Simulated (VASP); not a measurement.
A run of VASP 6.6.1 is set up as follows.

Contents of INCAR:

```
SYSTEM = OsSe
PREC = Accurate ; ENCUT = 520
EDIFF = 1E-7 ; ISMEAR = 0
SIGMA = 0.05 ; LREAL = .False.
LASPH = .True. ; NELM = 150
ALGO = Normal ; ISIF = 2
LWAVE = .False. ; LCHARG = .True.
ISPIN = 2 ; MAGMOM = 0.05 0
LORBIT = 11 ; LMAXMIX = 4
GGA = PE ; LELF = .True.
LVHAR = .True. ; NBANDS = 18
```

The input KPOINTS:

```
Automatic mesh
0
Gamma
  10 10 10
  0 0 0
```

Contents of POSCAR:

```
OsSe
1.0
    0.0000000000      2.7546421506      2.7546421506
    2.7546421506      0.0000000000      2.7546421506
    2.7546421506      2.7546421506      0.0000000000
Os Se
1 1
Direct
   -0.0145209424      0.0145209424      0.0145209424
    0.2500000000      0.2500000000      0.2500000000
```

Potentials or basis: VASP PAW PBE potentials, release 64 (Os, Se).

Run with:

```console
$ cat potpaw_PBE.64/Os/POTCAR potpaw_PBE.64/Se/POTCAR > POTCAR
$ mpirun -np 1 vasp_std > vasp.out
```

(1) Predict the net moment.

(2) Predict the band gap on the k mesh.

(3) Estimate the largest force.

Results:

(1) 0.00 μB per cell.

(2) zero (filled and empty bands overlap).

(3) 1.218 eV/Å.

Caveat: the cell differs from its parent crystal (atom 1 (Os) moved 0.08 Å along x); spin-orbit coupling is left out, which moves the levels of the heavy elements; forces of over 1 eV/Å act on the atoms, so gaps and moduli don't describe the material at rest.

Cost: the PBE single point behind this (2 atoms in its input) took 2.8 min on one MPI rank of AMD EPYC 7R13 (Zen 3). The host was shared with other jobs.
